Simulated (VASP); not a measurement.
# MgO (P4mm) in VASP: a series of runs

MgO is run at these levels: r2SCAN; tasks: single point.

Everything below comes from runs of VASP 6.6.1. Logs are shortened: lines on timing, memory, paths and dates and some standing lists are left out, and cuts for length are marked.

**1. The cell of the first run**

The structure is tetragonal, space group P4mm (No. 99). Conventional cell: a = 4.204 Å, b = 4.204 Å, c = 4.204 Å, α = 90.00°, β = 90.00°, γ = 90.00°. Mg (site symmetry 4mm) has 6 O at 1.90 to 2.30 Å within 2.5 Å. Within 2.8 Å of Mg (site symmetry 2mm) lie 6 O at 2.10 to 2.11 Å. Within 2.8 Å of Mg (site symmetry 4mm) lie 6 O at 2.10 Å. O (site symmetry 4mm) has 6 Mg at 1.90 to 2.30 Å within 2.5 Å. Within 3.2 Å of O (site symmetry 2mm) lie 6 Mg at 2.10 Å and 12 O at 2.83 to 3.12 Å. Within 2.8 Å of O (site symmetry 4mm) lie 6 Mg at 2.10 Å.

**2. Single point, r2SCAN (atom 5 (O) moved -0.200 Å towards its neighbour atom 1 (Mg) at 2.102 Å)**

File POSCAR:

```
MgO
1.0
    4.2042173703      0.0000000000      0.0000000000
    0.0000000000     -4.2042173703      0.0000000000
    0.0000000000      0.0000000000     -4.2042173703
Mg O
4 4
Direct
    0.0000000000      0.0000000000      0.0000000000
    0.5000000000      0.5000000000      0.0000000000
    0.5000000000      0.0000000000      0.5000000000
    0.0000000000      0.5000000000      0.5000000000
    0.5475712796      0.0000000000      0.0000000000
    0.0000000000      0.5000000000      0.0000000000
    0.0000000000      0.0000000000      0.5000000000
    0.5000000000      0.5000000000      0.5000000000
```

File INCAR.step1:

```
ALGO = Normal
EDIFF = 1E-4
ENCUT = 520
GGA = PE
ISMEAR = 0
LASPH = T
LCHARG = F
LREAL = F
LWAVE = T
NBANDS = 26
NELM = 80
PREC = Accurate
SIGMA = 0.05
```

File INCAR.step2:

```
ALGO = Normal
EDIFF = 1E-7
ENCUT = 520
ISIF = 2
ISMEAR = 0
ISTART = 1
LASPH = T
LCHARG = F
LMIXTAU = T
LREAL = F
LWAVE = F
METAGGA = R2SCAN
NBANDS = 26
NELM = 80
PREC = Accurate
SIGMA = 0.05
```

File KPOINTS:

```
k-points
0
Gamma
  6 6 6
```

Potentials or basis: VASP PAW PBE potentials, release 64 (Mg, O).

Launch:

```bash
cat potpaw_PBE.64/Mg/POTCAR potpaw_PBE.64/O/POTCAR > POTCAR
cp INCAR.step1 INCAR
mpirun -np 1 vasp_std > vasp.out
cp INCAR.step2 INCAR
mpirun -np 1 vasp_std > vasp.out
```

OUTCAR:

```text
EDIFF = 1E-7
   ENCUT = 520
   ISIF = 2
   ISMEAR = 0
   ISTART = 1
   LASPH = T
   LREAL = F
   METAGGA = R2SCAN
   NELM = 80
   PREC = Accurate

 ion  position               nearest neighbor table
   1  0.000  0.000  0.000-   5 1.90   6 2.10   7 2.10   7 2.10   6 2.10   5 2.30   4 2.97   3 2.97
                             4 2.97   2 2.97   2 2.97   4 2.97   3 2.97   4 2.97   2 2.97   3 2.97
   2  0.500  0.500  0.000-   6 2.10   8 2.10   8 2.10   6 2.10   5 2.11   5 2.11   3 2.97   4 2.97
                             1 2.97   1 2.97   3 2.97   3 2.97   3 2.97   1 2.97   4 2.97   4 2.97
   3  0.500  0.000  0.500-   7 2.10   8 2.10   8 2.10   7 2.10   5 2.11   5 2.11   1 2.97   2 2.97
                             1 2.97   2 2.97   4 2.97   2 2.97   2 2.97   1 2.97   4 2.97   4 2.97
   4  0.000  0.500  0.500-   6 2.10   7 2.10   8 2.10   6 2.10   7 2.10   8 2.10   1 2.97   2 2.97
                             1 2.97   1 2.97   3 2.97   2 2.97   1 2.97   2 2.97   3 2.97   3 2.97
   5  0.548  0.000  0.000-   1 1.90   2 2.11   3 2.11   3 2.11   2 2.11   1 2.30
   6  0.000  0.500  0.000-   1 2.10   2 2.10   4 2.10   4 2.10   1 2.10   2 2.10
   7  0.000  0.000  0.500-   1 2.10   3 2.10   4 2.10   1 2.10   4 2.10   3 2.10
   8  0.500  0.500  0.500-   2 2.10   3 2.10   4 2.10   2 2.10   3 2.10   4 2.10

  LATTYP: Found a simple cubic cell.
 ALAT       =     4.2042173703

  Lattice vectors:

 A1 = (   4.2042173703,   0.0000000000,   0.0000000000)
 A2 = (   0.0000000000,  -4.2042173703,   0.0000000000)
 A3 = (   0.0000000000,   0.0000000000,  -4.2042173703)

Analysis of symmetry for initial positions (statically):
=====================================================================
 Subroutine PRICEL returns:
 Original cell was already a primitive cell.

 Routine SETGRP: Setting up the symmetry group for a
 simple cubic supercell.

 Subroutine GETGRP returns: Found  8 space group operations
 (whereof  8 operations were pure point group operations)
 out of a pool of 48 trial point group operations.

The static configuration has the point symmetry C_4v.

Analysis of symmetry for dynamics (positions and initial velocities):
=====================================================================
 Subroutine PRICEL returns:
 Original cell was already a primitive cell.

 Routine SETGRP: Setting up the symmetry group for a
 simple cubic supercell.

 Subroutine GETGRP returns: Found  8 space group operations
 (whereof  8 operations were pure point group operations)
 out of a pool of 48 trial point group operations.

The dynamic configuration has the point symmetry C_4v.

 Subroutine INISYM returns: Found  8 space group operations
 (whereof  8 operations are pure point group operations),
 and found     1 'primitive' translations

----------------------------------------------------------------------------------------

                                     Primitive cell

  volume of cell :      74.3114

  direct lattice vectors                    reciprocal lattice vectors
     4.204217370  0.000000000  0.000000000     0.237856398  0.000000000  0.000000000
     0.000000000 -4.204217370  0.000000000     0.000000000 -0.237856398  0.000000000
     0.000000000  0.000000000 -4.204217370     0.000000000  0.000000000 -0.237856398

  length of vectors
     4.204217370  4.204217370  4.204217370     0.237856398  0.237856398  0.237856398

  position of ions in fractional coordinates (direct lattice)
     0.000000000  0.000000000  0.000000000
     0.500000000  0.500000000  0.000000000
     0.500000000  0.000000000  0.500000000
     0.000000000  0.500000000  0.500000000
     0.547571280  0.000000000  0.000000000
     0.000000000  0.500000000  0.000000000
     0.000000000  0.000000000  0.500000000
     0.500000000  0.500000000  0.500000000

  ion indices of the primitive-cell ions
   primitive index   ion index
                 1           1
                 2           2
                 3           3
                 4           4
                 5           5
                 6           6
                 7           7
                 8           8

----------------------------------------------------------------------------------------

 KPOINTS: k-points

Automatic generation of k-mesh.
 Grid dimensions read from file:
 generate k-points for:    6    6    6

 Generating k-lattice:

  Cartesian coordinates                     Fractional coordinates (reciprocal lattice)
     0.039642733  0.000000000  0.000000000     0.166666667  0.000000000  0.000000000
     0.000000000 -0.039642733  0.000000000     0.000000000  0.166666667  0.000000000
     0.000000000  0.000000000 -0.039642733     0.000000000  0.000000000  0.166666667

  Length of vectors
     0.039642733  0.039642733  0.039642733

  Shift w.r.t. Gamma in fractional coordinates (k-lattice)
     0.000000000  0.000000000  0.000000000

 Subroutine IBZKPT returns following result:
 ===========================================

 Found     40 irreducible k-points:

 Following reciprocal coordinates:
            Coordinates               Weight
  0.000000  0.000000  0.000000      1.000000
  0.166667  0.000000  0.000000      2.000000
  0.000000  0.166667  0.000000      4.000000
  0.333333  0.000000  0.000000      2.000000
  0.000000  0.333333  0.000000      4.000000
  0.500000  0.000000  0.000000      1.000000
[... 16 lines left out ...]
  0.166667  0.166667  0.166667      8.000000
  0.333333  0.166667  0.166667      8.000000
 [... further k-points ...]
   k-points           NKPTS =     40   k-points in BZ     NKDIM =     40   number of bands    NBANDS=     26
   number of dos      NEDOS =    301   number of ions     NIONS =      8
   total plane-waves  NPLWV =  32768
   dimension x,y,z NGX =    32 NGY =   32 NGZ =   32
   dimension x,y,z NGXF=    64 NGYF=   64 NGZF=   64
   ions per type =               4   4
   NGX,Y,Z   is equivalent  to a cutoff of  12.65, 12.65, 12.65 a.u.
   NGXF,Y,Z  is equivalent  to a cutoff of  25.31, 25.31, 25.31 a.u.
 SYSTEM =  unknown system
   PREC   = accura    normal or accurate (medium, high low for compatibility)
   ISTART =      1    job   : 0-new  1-cont  2-samecut
   ICHARG =      0    charge: 1-file 2-atom 10-const
   ISPIN  =      1    spin polarized calculation?
   LNONCOLLINEAR =      F non collinear calculations
   LSORBIT =      F    spin-orbit coupling
   LASPH  =      T    aspherical Exc in radial PAW
   ENCUT  =  520.0 eV  38.22 Ry    6.18 a.u.   7.82  7.82  7.82*2*pi/ulx,y,z
   NELM   =     80;   NELMIN=  2; NELMDL=  0     # of ELM steps
   EDIFF  = 0.1E-06   stopping-criterion for ELM
   LREAL  =      F    real-space projection
   EDIFFG = 0.1E-05   stopping-criterion for IOM
   NSW    =      0    number of steps for IOM
   IBRION =     -1    ionic relax: 0-MD 1-quasi-New 2-CG
   NFREE  =      0    steps in history (QN), initial steepest desc. (CG)
   ISIF   =      2    stress and relaxation
   ISYM   =      2    0-nonsym 1-usesym 2-fastsym
   POTIM  = 0.5000    time-step for ionic-motion
   TEBEG  =    0.0;   TEEND  =   0.0 temperature during run
   PSTRESS=    0.0 pullay stress
   NELECT =      32.0000    total number of electrons
   NUPDOWN=      -1.0000    fix difference up-down
   EMIN   =  10.00;   EMAX   =-10.00  energy-range for DOS
   EFERMI =   0.00;   METHOD = LEGACY
   ISMEAR =     0;   SIGMA  =   0.05  broadening in eV -4-tet -1-fermi 0-gaus
   EFERMI_NEDOS =   21; number of points for ismear=-14 and -15
   IALGO  =     38    algorithm
   IMIX   =      4    mixing-type and parameters
     AMIX     =   0.40;   BMIX     =  1.00
     AMIX_MAG =   1.60;   BMIX_MAG =  1.00
  volume/ion in A,a.u.               =       9.29        62.68
  Fermi-wavevector in a.u.,A,eV,Ry     =   1.236250  2.336174 20.793977  1.528314
  Thomas-Fermi vector in A             =   2.370866
   LORBIT       =      0    0 simple, 1 ext, 2 COOP (PROOUT), +10 PAW based schemes
   METAGGA = R2SCAN    functional components
   LHFCALC =     F    Hartree Fock is set to
   AEXX    =    0.0000 exact exchange contribution
   IVDW    =     0    specifies the selected vdW correction
   LEPSILON=     F    determine dielectric tensor
   LRPA    =     F    only Hartree local field effects (RPA)
 non-spin polarized calculation
 Gauss-broadening in eV      SIGMA  =   0.05
  energy-cutoff  :      520.00
  volume of cell :       74.31
 maximum number of plane-waves:      2016
 NGX is ok and might be reduce to    32

 number of electron      31.9999992 magnetization

 Free energy of the ion-electron system (eV)
  ---------------------------------------------------
  ext. energy  EPLUGINS =         0.00000000
  ---------------------------------------------------
  free energy    TOTEN  =       -64.39894889 eV

  energy without entropy =      -64.39894889  energy(sigma->0) =      -64.39894889

 E-fermi :   3.1094     XC(G=0): -11.6195

 val. band max:        2.8305819332   @ k =   0.0000   0.0000   0.0000
 cond. band min:       8.4160816610   @ k =   0.0000   0.0000   0.0000
 fundamental gap:      5.5854997278
 Fermi energy:         3.1094173317

 k-point     1 :       0.0000    0.0000    0.0000
  band No.  band energies     occupation
      1     -15.4155      2.00000
      2     -13.9173      2.00000
      3     -13.8847      2.00000
      4     -13.8649      2.00000
      5      -1.3093      2.00000
      6      -1.3093      2.00000
[... 18 lines left out ...]
     25      17.1547      0.00000
     26      17.3295      0.00000

 k-point     2 :       0.1667    0.0000    0.0000
  band No.  band energies     occupation
      1     -15.3196      2.00000
      2     -14.0034      2.00000
      3     -13.8718      2.00000
      4     -13.8688      2.00000
      5      -1.1744      2.00000
      6      -1.1744      2.00000
[... 18 lines left out ...]
     25      17.0241      0.00000
     26      17.3970      0.00000

 k-point     3 :       0.0000    0.1667    0.0000
  band No.  band energies     occupation
      1     -15.3180      2.00000
      2     -14.0042      2.00000
      3     -13.8875      2.00000
      4     -13.8553      2.00000
      5      -1.1974      2.00000
      6      -1.1730      2.00000
[... 18 lines left out ...]
     25      16.9910      0.00000
     26      17.4209      0.00000

 k-point     4 :       0.3333    0.0000    0.0000
  band No.  band energies     occupation
      1     -15.0570      2.00000
      2     -14.2774      2.00000
      3     -13.8460      2.00000
      4     -13.8457      2.00000
      5      -0.7863      2.00000
      6      -0.7863      2.00000
[... 18 lines left out ...]
     25      16.6096      0.00000
     26      16.6096      0.00000

 k-point     5 :       0.0000    0.3333    0.0000
  band No.  band energies     occupation
      1     -15.0484      2.00000
      2     -14.2887      2.00000
      3     -13.8613      2.00000
      4     -13.8318      2.00000
      5      -0.8143      2.00000
      6      -0.7778      2.00000
[... 18 lines left out ...]
     25      16.7243      0.00000
     26      17.0976      0.00000

 k-point     6 :       0.5000    0.0000    0.0000
  band No.  band energies     occupation
      1     -14.7717      2.00000
      2     -14.5698      2.00000
      3     -13.8333      2.00000
      4     -13.8324      2.00000
      5      -0.3140      2.00000
      6      -0.3140      2.00000
[... 427 lines left out ...]
 k-point    21 :       0.5000    0.5000    0.0000
  band No.  band energies     occupation
      1     -14.3271      2.00000
      2     -14.2362      2.00000
      3     -14.2060      2.00000
      4     -14.0861      2.00000
      5      -0.8401      2.00000
      6      -0.7539      2.00000
[... 18 lines left out ...]
     25      17.7026      0.00000
     26      17.7716      0.00000

 k-point    22 :       0.0000    0.5000    0.5000
  band No.  band energies     occupation
      1     -14.2359      2.00000
      2     -14.2137      2.00000
      3     -14.2064      2.00000
      4     -14.2064      2.00000
      5      -0.6768      2.00000
      6      -0.6768      2.00000
[... 18 lines left out ...]
     25      18.0589      0.00000
     26      18.0617      0.00000

 k-point    23 :       0.1667    0.1667    0.1667
  band No.  band energies     occupation
      1     -15.1360      2.00000
      2     -14.0078      2.00000
      3     -13.9546      2.00000
      4     -13.9141      2.00000
      5      -1.0519      2.00000
      6      -0.9935      2.00000
[... 18 lines left out ...]
     25      17.0320      0.00000
     26      17.2616      0.00000

 k-point    24 :       0.3333    0.1667    0.1667
  band No.  band energies     occupation
      1     -14.8963      2.00000
      2     -14.2078      2.00000
      3     -13.9263      2.00000
      4     -13.9231      2.00000
      5      -0.9096      2.00000
      6      -0.8638      2.00000
[... 18 lines left out ...]
     25      16.8356      0.00000
     26      16.8953      0.00000

 [... further k-points ...]
[... 5 lines left out ...]
  --------------------------------------------------------------------------------------
  -------------------------------------------------------------------------------------
  Total        1.1204449     -0.4837249     -0.4837249      0.0000000      0.0000000     -0.0000000
  in kB       24.1571452    -10.4292610    -10.4292610      0.0000000      0.0000000     -0.0000000
  external PRESSURE =       1.0995411 kB  Pullay stress =       0.0000000 kB

 VOLUME and BASIS-vectors are now :
 -----------------------------------------------------------------------------
  energy-cutoff  :      520.00
  volume of cell :       74.31
      direct lattice vectors                 reciprocal lattice vectors
     4.204217370  0.000000000  0.000000000     0.237856398  0.000000000  0.000000000
     0.000000000 -4.204217370  0.000000000     0.000000000 -0.237856398  0.000000000
     0.000000000  0.000000000 -4.204217370     0.000000000  0.000000000 -0.237856398

 POSITION                                       TOTAL-FORCE (eV/Angst)
 -----------------------------------------------------------------------------------
      0.00000      0.00000      0.00000         0.847675     -0.000000     -0.000000
      2.10211     -2.10211      0.00000         0.336400     -0.000000     -0.000000
      2.10211      0.00000     -2.10211         0.336400      0.000000     -0.000000
      0.00000     -2.10211     -2.10211        -0.063062     -0.000000     -0.000000
      2.30211      0.00000      0.00000        -2.631884     -0.000000      0.000000
      0.00000     -2.10211      0.00000         0.639025     -0.000000     -0.000000
      0.00000      0.00000     -2.10211         0.639025     -0.000000     -0.000000
      2.10211     -2.10211     -2.10211        -0.103579      0.000000     -0.000000
 -----------------------------------------------------------------------------------
    total drift:                               -0.009001     -0.000000     -0.000000

  FREE ENERGIE OF THE ION-ELECTRON SYSTEM (eV)
  ---------------------------------------------------
  free  energy   TOTEN  =       -64.3989488873 eV

  energy  without entropy=      -64.3989488873  energy(sigma->0) =      -64.39894889
```

It took 2 min on 1 thread of AMD EPYC 9R45 (Zen 5), shared host; peak memory 0.19 GiB.

What came out:

- Free energy: -64.3989 eV
- Pressure: 0.1 GPa
- Largest force: 2.632 eV/Å
- Band gap on the k mesh: 5.59 eV

Forces on the atoms (eV/Å):
```
Mg   0.848  0.000  0.000
Mg   0.336  0.000  0.000
Mg   0.336  0.000  0.000
Mg  -0.063  0.000  0.000
O   -2.632  0.000  0.000
O    0.639  0.000  0.000
O    0.639  0.000  0.000
O   -0.104  0.000  0.000
```

Caveat: the cell differs from its parent crystal (atom 5 (O) moved -0.200 Å towards its neighbour atom 1 (Mg) at 2.102 Å); the PAW data sets were made with another functional, which shifts forces and pressure a little.

**3. Single point, r2SCAN (atom 5 (O) moved +0.150 Å towards its neighbour atom 1 (Mg) at 2.102 Å)**

POSCAR, as its differences from that of step 2:

```diff
@@ -12,3 +12,3 @@
     0.0000000000      0.5000000000      0.5000000000
-    0.5475712796      0.0000000000      0.0000000000
+    0.4643215403      0.0000000000      0.0000000000
     0.0000000000      0.5000000000      0.0000000000
```

File INCAR.step1:

```
PREC = Accurate
ENCUT = 520
ISMEAR = 0
SIGMA = 0.05
LREAL = False
LASPH = True
NELM = 60
NBANDS = 26
GGA = PE
ALGO = Normal
EDIFF = 1E-4
LWAVE = True
LCHARG = False
```

File INCAR.step2:

```
PREC = Accurate
ENCUT = 520
EDIFF = 1E-6
ISMEAR = 0
SIGMA = 0.05
LREAL = False
LASPH = True
NELM = 60
ALGO = Normal
ISIF = 2
LWAVE = False
LCHARG = False
METAGGA = R2SCAN
LMIXTAU = True
NBANDS = 26
ISTART = 1
```

File KPOINTS:

```
regular mesh
0
Gamma
  6 6 6
```

Potentials or basis: VASP PAW PBE potentials, release 64 (Mg, O).

Launch:

```bash
cat potpaw_PBE.64/Mg/POTCAR potpaw_PBE.64/O/POTCAR > POTCAR
cp INCAR.step1 INCAR
mpirun -np 1 vasp_std > vasp.out
cp INCAR.step2 INCAR
mpirun -np 1 vasp_std > vasp.out
```

Run time: 2.1 min. Hardware: 1 thread of AMD EPYC 9R45 (Zen 5), shared host; peak memory 0.19 GiB.

The run converged. Its results:

```
Free energy            : -64.5109 eV
Pressure               : -0.5 GPa
Largest force          : 1.864 eV/Å
Band gap on the k mesh : 5.62 eV
```

Forces in eV/Å, atoms in the order of the input:
```
Mg  -0.534  0.000  0.000
Mg  -0.251  0.000  0.000
Mg  -0.251  0.000  0.000
Mg   0.049  0.000  0.000
O    1.864  0.000  0.000
O   -0.478  0.000  0.000
O   -0.478  0.000  0.000
O    0.080  0.000  0.000
```

Stress tensor (GPa, compression positive):
```
 0.82  0.00  0.00
 0.00 -1.09  0.00
 0.00  0.00 -1.09
```

Levels at points of the mesh, in eV from the valence-band top:
```tsv
k point	band 13	band 14	band 15	band 16	band 17	band 18	band 19	band 20
(0.00, 0.00, 0.00)	-1.36	-0.02	0.00	0.00	5.62	10.02	10.02	10.03
(0.50, 0.00, 0.00)	-0.83	-0.83	-0.67	-0.67	8.81	9.22	12.13	12.14
(0.00, 0.50, 0.00)	-0.76	-0.75	-0.75	-0.73	8.93	9.02	11.73	12.13
(0.50, 0.50, 0.00)	-0.77	-0.68	-0.65	-0.60	9.94	10.12	10.85	10.89
(0.00, 0.50, 0.50)	-0.68	-0.67	-0.66	-0.66	10.24	10.45	10.45	10.50
(0.50, 0.50, 0.50)	-0.68	-0.68	-0.66	-0.66	8.69	8.83	8.83	8.83
```

Caveat: the cell differs from its parent crystal (atom 5 (O) moved +0.150 Å towards its neighbour atom 1 (Mg) at 2.102 Å); the PAW data sets were made with another functional, which shifts forces and pressure a little.

(Part 1 of 2 ends here.)
